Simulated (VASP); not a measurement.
# BaO (Fm-3m) in VASP: settings compared

Aim: see how the results for BaO move with the level of theory and the settings. Levels: PBE, PBEsol, r2SCAN. Tasks: single point.

All numbers are computed with VASP 6.6.1; they aren't measurements. Logs are shortened: lines on timing, memory, paths and dates and some standing lists are left out, and cuts for length are marked.

## Step 1: The cell of the first run

Symmetry: Fm-3m, No. 225, cubic system. Conventional cell: a = 5.544 Å, b = 5.544 Å, c = 5.544 Å, α = 90.00°, β = 90.00°, γ = 90.00°. Ba (site symmetry m-3m) has 6 O at 2.77 Å within 3.7 Å. Within 3.7 Å of O (site symmetry m-3m) lie 6 Ba at 2.77 Å.

## Step 2: Single point, PBE

The input, INCAR:

```
SYSTEM = BaO
PREC     = Accurate       ! precision mode
ENCUT    = 600            ! plane-wave cutoff, eV
EDIFF    = 1E-6           ! SCF threshold, eV
ISMEAR   = 0              ! smearing method
SIGMA    = 0.01           ! smearing width, eV
LREAL    = .FALSE.        ! projectors in reciprocal space
LASPH    = .TRUE.         ! aspherical terms in the spheres
NELM     = 120            ! most SCF steps
ALGO     = Normal         ! electronic algorithm
ISIF     = 2              ! what is computed and relaxed
LWAVE    = .FALSE.        ! write WAVECAR
LCHARG   = .TRUE.         ! write CHGCAR
GGA      = PE             ! functional
LELF     = .TRUE.         ! ELF
LVHAR    = .TRUE.       
NBANDS   = 15             ! bands
GGA_COMPAT= .FALSE.
```

The input, KPOINTS:

```
regular mesh
0
G
  4 4 4
  0 0 0
```

The input, POSCAR:

```
BaO
1.0
    0.0000000000      2.7719428467      2.7719428467
    2.7719428467      0.0000000000      2.7719428467
    2.7719428467      2.7719428467      0.0000000000
Ba O
1 1
Direct
    0.0000000000      0.0000000000      0.0000000000
    0.5000000000      0.5000000000      0.5000000000
```

Potentials or basis: VASP PAW PBE potentials, release 64 (Ba_sv, O).

Started as:

```
$ cat potpaw_PBE.64/Ba_sv/POTCAR potpaw_PBE.64/O/POTCAR > POTCAR
$ mpirun -np 1 vasp_std > vasp.out
```

OUTCAR:

```text
SYSTEM = BaO
   PREC = Accurate
   ENCUT = 600
   EDIFF = 1E-6
   ISMEAR = 0
   LREAL = .FALSE.
   LASPH = .TRUE.
   NELM = 120
   ISIF = 2
   GGA = PE

 ion  position               nearest neighbor table
   1  0.000  0.000  0.000-   2 2.77   2 2.77   2 2.77   2 2.77   2 2.77   2 2.77
   2  0.500  0.500  0.500-   1 2.77   1 2.77   1 2.77   1 2.77   1 2.77   1 2.77

  LATTYP: Found a face centered cubic cell.
 ALAT       =     5.5438856934

  Lattice vectors:

 A1 = (   0.0000000000,   2.7719428467,   2.7719428467)
 A2 = (   2.7719428467,   0.0000000000,   2.7719428467)
 A3 = (   2.7719428467,   2.7719428467,   0.0000000000)

Analysis of symmetry for initial positions (statically):
=====================================================================
 Subroutine PRICEL returns:
 Original cell was already a primitive cell.

 Routine SETGRP: Setting up the symmetry group for a
 face centered cubic supercell.

 Subroutine GETGRP returns: Found 48 space group operations
 (whereof 48 operations were pure point group operations)
 out of a pool of 48 trial point group operations.

The static configuration has the point symmetry O_h .

Analysis of symmetry for dynamics (positions and initial velocities):
=====================================================================
 Subroutine PRICEL returns:
 Original cell was already a primitive cell.

 Routine SETGRP: Setting up the symmetry group for a
 face centered cubic supercell.

 Subroutine GETGRP returns: Found 48 space group operations
 (whereof 48 operations were pure point group operations)
 out of a pool of 48 trial point group operations.

The dynamic configuration has the point symmetry O_h .

 Subroutine INISYM returns: Found 48 space group operations
 (whereof 48 operations are pure point group operations),
 and found     1 'primitive' translations

----------------------------------------------------------------------------------------

                                     Primitive cell

  volume of cell :      42.5974

  direct lattice vectors                    reciprocal lattice vectors
     0.000000000  2.771942847  2.771942847    -0.180378899  0.180378899  0.180378899
     2.771942847  0.000000000  2.771942847     0.180378899 -0.180378899  0.180378899
     2.771942847  2.771942847  0.000000000     0.180378899  0.180378899 -0.180378899

  length of vectors
     3.920119168  3.920119168  3.920119168     0.312425418  0.312425418  0.312425418

  position of ions in fractional coordinates (direct lattice)
     0.000000000  0.000000000  0.000000000
     0.500000000  0.500000000  0.500000000
[... 71 lines left out ...]
   NELECT =      16.0000    total number of electrons
   NUPDOWN=      -1.0000    fix difference up-down
   EMIN   =  10.00;   EMAX   =-10.00  energy-range for DOS
   EFERMI =   0.00;   METHOD = LEGACY
   ISMEAR =     0;   SIGMA  =   0.01  broadening in eV -4-tet -1-fermi 0-gaus
   EFERMI_NEDOS =   21; number of points for ismear=-14 and -15
   IALGO  =     38    algorithm
   IMIX   =      4    mixing-type and parameters
     AMIX     =   0.40;   BMIX     =  1.00
     AMIX_MAG =   1.60;   BMIX_MAG =  1.00
  volume/ion in A,a.u.               =      21.30       143.73
  Fermi-wavevector in a.u.,A,eV,Ry     =   1.181192  2.232130 18.983051  1.395215
  Thomas-Fermi vector in A             =   2.317470
   LORBIT       =      0    0 simple, 1 ext, 2 COOP (PROOUT), +10 PAW based schemes
   GGA     = PE    functional components
   LHFCALC =     F    Hartree Fock is set to
   AEXX    =    0.0000 exact exchange contribution
   IVDW    =     0    specifies the selected vdW correction
   LEPSILON=     F    determine dielectric tensor
   LRPA    =     F    only Hartree local field effects (RPA)
 non-spin polarized calculation
 Gauss-broadening in eV      SIGMA  =   0.01
  energy-cutoff  :      600.00
  volume of cell :       42.60
 maximum number of plane-waves:      1428
   NGX = 15   NGY = 15   NGZ = 15

 number of electron      16.0000000 magnetization

 Free energy of the ion-electron system (eV)
  ---------------------------------------------------
  ext. energy  EPLUGINS =         0.00000000
  ---------------------------------------------------
  free energy    TOTEN  =       -11.79333810 eV

  energy without entropy =      -11.79333810  energy(sigma->0) =      -11.79333810

 E-fermi :   1.9436     XC(G=0):  -9.6062

 val. band max:        1.8638863469   @ k =   0.5000   0.5000   0.0000
 cond. band min:       3.8425500962   @ k =   0.5000   0.5000   0.0000
 fundamental gap:      1.9786637493
 Fermi energy:         1.9435618797

 k-point     1 :       0.0000    0.0000    0.0000
  band No.  band energies     occupation
      1     -24.0553      2.00000
      2     -13.1444      2.00000
      3      -8.5728      2.00000
      4      -8.5728      2.00000
      5      -8.5728      2.00000
      6       1.5292      2.00000
      7       1.5292      2.00000
      8       1.5292      2.00000
      9       5.3938      0.00000
     10       6.5421      0.00000
     11       6.5421      0.00000
     12       6.5421      0.00000
     13       8.8014      0.00000
     14       8.8014      0.00000
[... 113 lines left out ...]
      2     -13.5097      2.00000
      3      -9.6214      2.00000
      4      -9.6214      2.00000
      5      -8.6430      2.00000
      6       0.5468      2.00000
      7       1.6614      2.00000
      8       1.6614      2.00000
      9       6.4669      0.00000
     10       6.4669      0.00000
     11       8.6849      0.00000
     12      11.5882      0.00000
     13      11.6099      0.00000
     14      13.6802      0.00000
     15      15.1214      0.00000

------------------------ aborting loop because EDIFF is reached ----------------------------------------

  FORCE on cell =-STRESS in cart. coord.  units (eV):
  Direction    XX          YY          ZZ          XY          YZ          ZX
  --------------------------------------------------------------------------------------
  -------------------------------------------------------------------------------------
  Total        0.7428034      0.7428034      0.7428034      0.0000000      0.0000000     -0.0000000
  in kB       27.9384094     27.9384094     27.9384094      0.0000000      0.0000000     -0.0000000
  external PRESSURE =      27.9384094 kB  Pullay stress =       0.0000000 kB

 VOLUME and BASIS-vectors are now :
 -----------------------------------------------------------------------------
  energy-cutoff  :      600.00
  volume of cell :       42.60
      direct lattice vectors                 reciprocal lattice vectors
     0.000000000  2.771942847  2.771942847    -0.180378899  0.180378899  0.180378899
     2.771942847  0.000000000  2.771942847     0.180378899 -0.180378899  0.180378899
     2.771942847  2.771942847  0.000000000     0.180378899  0.180378899 -0.180378899

 POSITION                                       TOTAL-FORCE (eV/Angst)
 -----------------------------------------------------------------------------------
      0.00000      0.00000      0.00000        -0.000000     -0.000000     -0.000000
      2.77194      2.77194      2.77194         0.000000      0.000000      0.000000
 -----------------------------------------------------------------------------------
    total drift:                                0.000000     -0.000000      0.000000

  FREE ENERGIE OF THE ION-ELECTRON SYSTEM (eV)
  ---------------------------------------------------
  free  energy   TOTEN  =       -11.7933381004 eV

  energy  without entropy=      -11.7933381004  energy(sigma->0) =      -11.79333810
```

OSZICAR:

```text
N       E                     dE             d eps       ncg     rms          rms(c)
DAV:   1     0.898982061761E+02    0.89898E+02   -0.84725E+03   240   0.110E+03
DAV:   2    -0.986343106375E+01   -0.99762E+02   -0.88066E+02   361   0.220E+02
DAV:   3    -0.143559060985E+02   -0.44925E+01   -0.44698E+01   290   0.459E+01
DAV:   4    -0.144121813652E+02   -0.56275E-01   -0.56259E-01   283   0.497E+00
DAV:   5    -0.144134820716E+02   -0.13007E-02   -0.13007E-02   304   0.575E-01    0.955E+00
DAV:   6    -0.120430007834E+02    0.23705E+01   -0.88827E+00   247   0.218E+01    0.624E+00
DAV:   7    -0.118160765908E+02    0.22692E+00   -0.67374E-01   276   0.624E+00    0.222E+00
DAV:   8    -0.117916868489E+02    0.24390E-01   -0.10291E-01   254   0.323E+00    0.501E-01
DAV:   9    -0.117920526150E+02   -0.36577E-03   -0.90439E-03   282   0.885E-01    0.162E-01
DAV:  10    -0.117933575279E+02   -0.13049E-02   -0.26854E-03   240   0.417E-01    0.492E-02
DAV:  11    -0.117933292058E+02    0.28322E-04   -0.18487E-04   289   0.117E-01    0.242E-02
DAV:  12    -0.117933386451E+02   -0.94393E-05   -0.25934E-05   254   0.464E-02    0.460E-03
DAV:  13    -0.117933381004E+02    0.54468E-06   -0.16207E-06   286   0.116E-02
   1 F= -.11793338E+02 E0= -.11793338E+02  d E =-.712074E-31
```

Run time: 12 s. Hardware: 1 thread of Intel Xeon 8259CL, shared host; peak memory 0.17 GiB.

Results:

```yaml
Free_energy: -11.7933 eV
Pressure: 2.8 GPa
Band_gap_on_the_k_mesh: 1.98 eV
```

Caveat: the k points lie up to 0.49 Å⁻¹ apart; spin-orbit coupling is left out, which moves the levels of the heavy elements.

## Step 3: Single point, PBE

The input, INCAR:

```
PREC     = Accurate       # precision mode
ENCUT    = 600            # plane-wave cutoff, eV
EDIFF    = 1E-6           # SCF threshold, eV
ISMEAR   = 0              # smearing method
SIGMA    = 0.01           # smearing width, eV
LREAL    = False          # projectors in reciprocal space
LASPH    = True           # aspherical terms in the spheres
NELM     = 120            # most SCF steps
ALGO     = Normal         # electronic algorithm
ISIF     = 2              # what is computed and relaxed
LWAVE    = False          # write WAVECAR
LCHARG   = True           # write CHGCAR
GGA      = PE             # functional
LELF     = True           # ELF
LVHAR    = True         
NBANDS   = 15             # bands
GGA_COMPAT= False
```

The input, KPOINTS:

```
regular mesh
0
Gamma
  4 4 4
```

POSCAR is that of step 2.

Potentials or basis: VASP PAW PBE potentials, release 64 (Ba_sv, O).

Started as:

```
$ cat potpaw_PBE.64/Ba_sv/POTCAR potpaw_PBE.64/O/POTCAR > POTCAR
$ mpirun -np 1 vasp_std > vasp.out
```

It took 12 s on 1 thread of Intel Xeon 8259CL, shared host; peak memory 0.17 GiB.

The run converged. Its results:

```
Free energy            : -11.7933 eV
Pressure               : 2.8 GPa
Band gap on the k mesh : 1.98 eV
```

Levels at points of the mesh, in eV from the valence-band top:
```csv
k point,band 6,band 7,band 8,band 9,band 10,band 11
"(0.00, 0.00, 0.00)",-0.33,-0.33,-0.33,3.53,4.68,4.68
"(0.50, 0.00, 0.00)",-1.99,-1.47,-1.47,4.92,7.14,7.14
"(0.50, 0.50, 0.00)",-0.15,-0.15,0.00,1.98,5.96,8.87
```

Caveat: the k points lie up to 0.49 Å⁻¹ apart; spin-orbit coupling is left out, which moves the levels of the heavy elements. A k mesh can miss the band edges.

## Step 4: Single point, PBEsol

The input, INCAR:

```
SYSTEM = BaO
ALGO = Normal
EDIFF = 1E-6
ENCUT = 600
GGA = PS
GGA_COMPAT = .False.
ISIF = 2
ISMEAR = 0
LASPH = .True.
LCHARG = .False.
LREAL = .False.
LWAVE = .False.
NBANDS = 15
NELM = 120
PREC = Accurate
SIGMA = 0.01
```

The input, KPOINTS:

```
k-points
0
Gamma
  4 4 4
  0 0 0
```

POSCAR is that of step 3.

Started as:

```
$ cat potpaw_PBE.64/Ba_sv/POTCAR potpaw_PBE.64/O/POTCAR > POTCAR
$ mpirun -np 1 vasp_std > vasp.out
```

Wall time 9.5 s (1 thread of Intel Xeon 8259CL, shared host); peak memory 0.17 GiB.

It converged, with:

- Free energy: -12.3972 eV
- Pressure: -0.5 GPa
- Band gap on the k mesh: 1.87 eV

Levels at points of the mesh, in eV from the valence-band top:
```tsv
k point	band 6	band 7	band 8	band 9	band 10	band 11
(0.00, 0.00, 0.00)	-0.34	-0.34	-0.34	3.35	4.63	4.63
(0.50, 0.00, 0.00)	-2.05	-1.49	-1.49	4.86	7.13	7.13
(0.50, 0.50, 0.00)	-0.16	-0.16	0.00	1.87	5.91	8.89
```

Caveat: the k points lie up to 0.49 Å⁻¹ apart; the PAW data sets were made with another functional, which shifts forces and pressure a little; spin-orbit coupling is left out, which moves the levels of the heavy elements. Expect the measured gap to be larger: semilocal functionals such as PBEsol lack the derivative discontinuity.

## Step 5: Single point, r2SCAN

POSCAR is that of step 4.

The input, INCAR.step1:

```
SYSTEM = BaO
PREC = Accurate
ENCUT = 660
ISMEAR = 0
SIGMA = 0.01
LREAL = .False.
LASPH = .True.
NELM = 120
NBANDS = 15
GGA = PE
ALGO = Normal
EDIFF = 1E-5
LWAVE = .True.
LCHARG = .False.
GGA_COMPAT = .False.
```

The input, INCAR.step2:

```
SYSTEM = BaO
PREC = Accurate
ENCUT = 660
EDIFF = 1E-6
ISMEAR = 0
SIGMA = 0.01
LREAL = .False.
LASPH = .True.
NELM = 120
ALGO = Normal
ISIF = 2
LWAVE = .False.
LCHARG = .False.
METAGGA = R2SCAN
LMIXTAU = .True.
NBANDS = 15
ISTART = 1
GGA_COMPAT = .False.
```

The input, KPOINTS:

```
regular mesh
0
Gamma
  4 4 4
  0 0 0
```

Started as:

```
$ cat potpaw_PBE.64/Ba_sv/POTCAR potpaw_PBE.64/O/POTCAR > POTCAR
$ cp INCAR.step1 INCAR
$ mpirun -np 1 vasp_std > vasp.out
$ cp INCAR.step2 INCAR
$ mpirun -np 1 vasp_std > vasp.out
```

Wall time 82 s (1 thread of Intel Xeon 8259CL, shared host); peak memory 0.22 GiB.

Results (log left out):

```
Free energy            : -37.8238 eV
Pressure               : 1.6 GPa
Band gap on the k mesh : 2.31 eV
```

Levels at points of the mesh, in eV from the valence-band top:
```
           k point  band 5  band 6  band 7  band 8  band 9  band 10  band 11  band 12
(0.00, 0.00, 0.00)  -10.77   -0.36   -0.36   -0.36    4.11     5.12     5.12     5.12
(0.50, 0.00, 0.00)  -10.88   -1.96   -1.49   -1.49    5.31     7.65     7.65     8.68
(0.50, 0.50, 0.00)  -11.35   -0.17   -0.17    0.00    2.31     6.56     9.53     9.95
```

Caveat: the k points lie up to 0.49 Å⁻¹ apart; the PAW data sets were made with another functional, which shifts forces and pressure a little; spin-orbit coupling is left out, which moves the levels of the heavy elements. r2SCAN opens gaps a little over a GGA but as a rule still falls short of measured ones.

## Step 6: Single point, PBE

The input, INCAR:

```
ALGO = Normal
EDIFF = 1E-6
ENCUT = 600
GGA = PE
GGA_COMPAT = False
ISIF = 2
ISMEAR = 0
LASPH = True
LCHARG = True
LELF = True
LREAL = False
LVHAR = True
LWAVE = False
NBANDS = 15
NELM = 120
PREC = Accurate
SIGMA = 0.01
```

The input, KPOINTS:

```
k-points
0
Gamma
  8 8 8
```

POSCAR is that of step 5.

Potentials or basis: VASP PAW PBE potentials, release 64 (Ba_sv, O).

Started as:

```
$ cat potpaw_PBE.64/Ba_sv/POTCAR potpaw_PBE.64/O/POTCAR > POTCAR
$ mpirun -np 1 vasp_std > vasp.out
```

OUTCAR:

```text
EDIFF = 1E-6
   ENCUT = 600
   GGA = PE
   ISIF = 2
   ISMEAR = 0
   LASPH = True
   LREAL = False
   NELM = 120
   PREC = Accurate

 ion  position               nearest neighbor table
   1  0.000  0.000  0.000-   2 2.77   2 2.77   2 2.77   2 2.77   2 2.77   2 2.77
   2  0.500  0.500  0.500-   1 2.77   1 2.77   1 2.77   1 2.77   1 2.77   1 2.77

  LATTYP: Found a face centered cubic cell.
 ALAT       =     5.5438856934

  Lattice vectors:

 A1 = (   0.0000000000,   2.7719428467,   2.7719428467)
 A2 = (   2.7719428467,   0.0000000000,   2.7719428467)
 A3 = (   2.7719428467,   2.7719428467,   0.0000000000)

Analysis of symmetry for initial positions (statically):
=====================================================================
 Subroutine PRICEL returns:
 Original cell was already a primitive cell.

 Routine SETGRP: Setting up the symmetry group for a
 face centered cubic supercell.

 Subroutine GETGRP returns: Found 48 space group operations
 (whereof 48 operations were pure point group operations)
 out of a pool of 48 trial point group operations.

The static configuration has the point symmetry O_h .

Analysis of symmetry for dynamics (positions and initial velocities):
[... 177 lines left out ...]
     10       6.5421      0.00000
     11       6.5421      0.00000
     12       6.5421      0.00000
     13       8.8013      0.00000
     14       8.8013      0.00000
[... 401 lines left out ...]
      2     -13.7073      2.00000
      3      -9.1892      2.00000
      4      -9.1883      2.00000
      5      -8.6824      2.00000
      6       0.3320      2.00000
      7       0.9356      2.00000
      8       1.0018      2.00000
      9       6.7062      0.00000
     10       7.3125      0.00000
     11       9.6894      0.00000
     12       9.7057      0.00000
     13      11.9048      0.00000
     14      13.6015      0.00000
     15      13.9661      0.00000

 [... further k-points ...]

------------------------ aborting loop because EDIFF is reached ----------------------------------------

  FORCE on cell =-STRESS in cart. coord.  units (eV):
  Direction    XX          YY          ZZ          XY          YZ          ZX
  --------------------------------------------------------------------------------------
  -------------------------------------------------------------------------------------
  Total        0.7365437      0.7365437      0.7365437      0.0000000      0.0000000      0.0000000
  in kB       27.7029674     27.7029674     27.7029674      0.0000000      0.0000000      0.0000000
  external PRESSURE =      27.7029674 kB  Pullay stress =       0.0000000 kB

 VOLUME and BASIS-vectors are now :
 -----------------------------------------------------------------------------
  energy-cutoff  :      600.00
  volume of cell :       42.60
      direct lattice vectors                 reciprocal lattice vectors
     0.000000000  2.771942847  2.771942847    -0.180378899  0.180378899  0.180378899
     2.771942847  0.000000000  2.771942847     0.180378899 -0.180378899  0.180378899
     2.771942847  2.771942847  0.000000000     0.180378899  0.180378899 -0.180378899

 POSITION                                       TOTAL-FORCE (eV/Angst)
 -----------------------------------------------------------------------------------
      0.00000      0.00000      0.00000        -0.000000     -0.000000     -0.000000
      2.77194      2.77194      2.77194         0.000000      0.000000      0.000000
 -----------------------------------------------------------------------------------
    total drift:                                0.000000     -0.000000      0.000000

  FREE ENERGIE OF THE ION-ELECTRON SYSTEM (eV)
  ---------------------------------------------------
  free  energy   TOTEN  =       -11.7967114602 eV

  energy  without entropy=      -11.7967114602  energy(sigma->0) =      -11.79671146
```

stdout:

```text
POSCAR found type information on POSCAR BaO
 POSCAR found :  2 types and       2 ions
 scaLAPACK will be used
 LDA part: xc-table for (Slater+PW92), standard interpolation
 POSCAR, INCAR and KPOINTS ok, starting setup
 FFT: planning ... GRIDC
 FFT: planning ... GRID_SOFT
 FFT: planning ... GRID
 WAVECAR not read
 entering main loop
```

Run time: 28 s. Hardware: 1 thread of Intel Xeon 8259CL, shared host; peak memory 0.19 GiB.

What came out:

```yaml
Free_energy: -11.7967 eV
Pressure: 2.8 GPa
Band_gap_on_the_k_mesh: 1.98 eV
```

Caveat: spin-orbit coupling is left out, which moves the levels of the heavy elements. A hybrid or GW would open this gap; PBE tends to underestimate it.

## Step 7: The runs side by side

```tsv
level	k mesh	cutoff (eV)	gap on the mesh (eV)	pressure (GPa)
PBE	4 × 4 × 4	600	1.98	2.8
PBEsol	4 × 4 × 4	600	1.87	-0.5
r2SCAN	4 × 4 × 4	660	2.31	1.6
PBE	8 × 8 × 8	600	1.98	2.8
```

Alike in all rows: task single point; potentials or basis VASP PAW PBE potentials, release 64 (Ba_sv, O); no spin polarisation; cell as given; smearing gaussian 0.01 eV.

Caveats: some runs use coarse meshes; spin-orbit coupling is left out, which moves the levels of the heavy elements; the PAW data sets were made with another functional, which shifts forces and pressure a little (at least some runs).

Total energies depend on the potentials used, so only differences within one code and one set of settings carry meaning.
